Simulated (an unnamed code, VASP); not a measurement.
## Ge4P: VASP beside the unnamed code

File INCAR:

```
PREC = Accurate
ENCUT = 600
EDIFF = 1E-7
ISMEAR = 0
SIGMA = 0.1
LREAL = F
LASPH = T
NELM = 80
ALGO = Normal
ISIF = 3
LWAVE = F
LCHARG = F
GGA = PE
IBRION = 2
NSW = 90
EDIFFG = -0.04
```

The input KPOINTS:

```
Automatic mesh
0
Gamma
  6 6 6
```

POSCAR

```
Ge4P
1.0
    2.0308975200      1.1725392300      4.2036221000
   -2.0308975200      1.1725392300      4.2036221000
    0.0000000000     -2.3450784600      4.2036221000
Ge P
4 1
Direct
    0.0000000000      0.0000000000      0.5000000000
    0.5000000000      0.0000000000      0.0000000000
    0.0000000000      0.5000000000      0.0000000000
    0.5000000000      0.5000000000      0.5000000000
    0.0000000000      0.0000000000      0.0000000000
```

Input for the unnamed code:

```yaml
crystal:
  lattice:
    - [2.03089752, 1.17253923, 4.2036221]
    - [-2.03089752, 1.17253923, 4.2036221]
    - [0.0, -2.34507846, 4.2036221]
  atoms:
    - { symbol: Ge, position: [0.0, 0.0, 0.5] }
    - { symbol: Ge, position: [0.5, 0.0, 0.0] }
    - { symbol: Ge, position: [0.0, 0.5, 0.0] }
    - { symbol: Ge, position: [0.5, 0.5, 0.5] }
    - { symbol: P, position: [0.0, 0.0, 0.0] }
basis:
  ecutwfc: 420
kpoints:
  mp_grid: { grid: [6, 6, 6] }
hamiltonian:
  xc: pbe
scf:
  occupations: { method: gaussian, width: 0.1 }
  lower_state_search: "off"
output:
  forces: true
  stress: true
  eigenvalues: true
relax:
  adjacent_minimum: "off"
  f_tol: 0.04
  max_steps: 70
  cell: { stress_tol: 0.4 }
```

Alike in both runs: task relaxation of cell and atoms; functional PBE; k mesh 6 × 6 × 6; occupations gaussian, width 0.1 eV; no spin polarisation.

|  | VASP | unnamed code |
| --- | --- | --- |
| version | VASP 6.6.1 | unnamed code |
| potentials or method | VASP PAW PBE potentials, release 64 (Ge_d, P) | scalar-relativistic, plane waves, PAW |
| plane-wave cutoff (eV) | 600 | 420 |
| valence electrons in the cell | 61 | 61 |

The unnamed code gave:

| Quantity | Value |
| --- | --- |
| gap on the k mesh at the Fermi level, each at its own relaxed structure (eV) | none |
| relaxed volume (Å³/atom) | 22.39 |
| relaxed length of the cell vector where the two differ most in proportion (Å) | 5.107 |

**Question.** What did VASP give for the same quantities?

**Answer.** gap on the k mesh at the Fermi level, each at its own relaxed structure (eV): none; relaxed volume (Å³/atom): 22.22; relaxed length of the cell vector where the two differ most in proportion (Å): 5.086.

A gap of «none» marks a metal or a gap that the smearing closes.

Noted on VASP's run: the volume moved by over 15 %.

Wall times: PBE cell relaxation in the unnamed code, 2.8 min on one thread of AMD EPYC (Zen 3). The times give a sense of scale, and aren't a controlled comparison. The hosts were shared with other jobs. The unnamed code was a development build.
